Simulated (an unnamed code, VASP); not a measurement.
## One calculation of BeSe3, two programs

INCAR

```
  ALGO = Normal
  EDIFF = 1E-6
  EDIFFG = -0.01
  ENCUT = 600
  GGA = PE
  IBRION = 2
  ISIF = 3
  ISMEAR = 0
  LASPH = T
  LCHARG = F
  LREAL = F
  LWAVE = F
  NELM = 60
  NSW = 100
  PREC = Accurate
  SIGMA = 0.1
```

The input KPOINTS:

```
k-points
0
Gamma
  8 8 2
```

The input POSCAR:

```
BeSe3
1.0
    3.7181371229      0.0000000000      0.0000000000
    0.0000000000      3.7181371229      0.0000000000
    0.0000000000      0.0000000000     14.7410194603
Be Se
2 6
Direct
    0.5000000000      0.5000000000      0.0000000000
    0.0000000000      0.0000000000      0.0000000000
    0.5000000000      0.0000000000      0.9104431772
    0.0000000000      0.5000000000      0.0895568228
    0.0000000000      0.5000000000      0.3821915968
    0.5000000000      0.0000000000      0.3822403413
    0.5000000000      0.0000000000      0.6178084032
    0.0000000000      0.5000000000      0.6177596587
```

Input for the unnamed code:

```yaml
crystal:
  lattice:
    - [3.7181371229, 0.0, 0.0]
    - [0.0, 3.7181371229, 0.0]
    - [0.0, 0.0, 14.7410194603]
  atoms:
    - { symbol: Be, position: [0.5, 0.5, 0.0] }
    - { symbol: Be, position: [0.0, 0.0, 0.0] }
    - { symbol: Se, position: [0.5, 0.0, 0.9104431772] }
    - { symbol: Se, position: [0.0, 0.5, 0.0895568228] }
    - { symbol: Se, position: [0.0, 0.5, 0.3821915968] }
    - { symbol: Se, position: [0.5, 0.0, 0.3822403413] }
    - { symbol: Se, position: [0.5, 0.0, 0.6178084032] }
    - { symbol: Se, position: [0.0, 0.5, 0.6177596587] }
basis:
  ecutwfc: 420
kpoints:
  mp_grid: { grid: [8, 8, 2] }
hamiltonian:
  xc: pbe
scf:
  occupations: { method: gaussian, width: 0.1 }
output:
  forces: true
  stress: true
  eigenvalues: true
relax:
  adjacent_minimum: "off"
  f_tol: 0.01
  max_steps: 80
  cell: { stress_tol: 0.05 }
```

Alike in both runs: task relaxation of cell and atoms; functional PBE; k mesh 8 × 8 × 2; occupations gaussian, width 0.1 eV; no spin polarisation.

|  | VASP | unnamed code |
| --- | --- | --- |
| version | VASP 6.6.1 | unnamed code |
| potentials or method | VASP PAW PBE potentials, release 64 (Be, Se) | scalar-relativistic, plane waves, PAW |
| plane-wave cutoff (eV) | 600 | 420 |
| valence electrons in the cell | 40 | 100 |

```tsv
	VASP	unnamed code	unnamed code less VASP
gap on the k mesh at the Fermi level, each at its own relaxed structure (eV)	none	none	-
relaxed volume (Å³/atom)	28.59	28.66	+0.067
relaxed length of the cell vector where the two differ most in proportion (Å)	17.454	17.507	+0.0528
```

A gap of «none» marks a metal or a gap that the smearing closes. VASP's potentials hold 40 valence electrons a cell and the unnamed code's 100, so a difference there can come from the potentials and not from the codes.

How long it took:

- unnamed code: 210 s of wall time on 1 thread of an Intel Xeon 6975P-C (Granite Rapids), started by `dft run input.yaml --threads 1 --pin off --max-ram 2560MiB --backend cpu --events-out ev --progress --plain --runs-dir out`.

Each time is that of a single run on a host shared with other jobs, which can slow it. The unnamed code's time covers its whole relaxation, of 19 steps. The unnamed code was a development build.
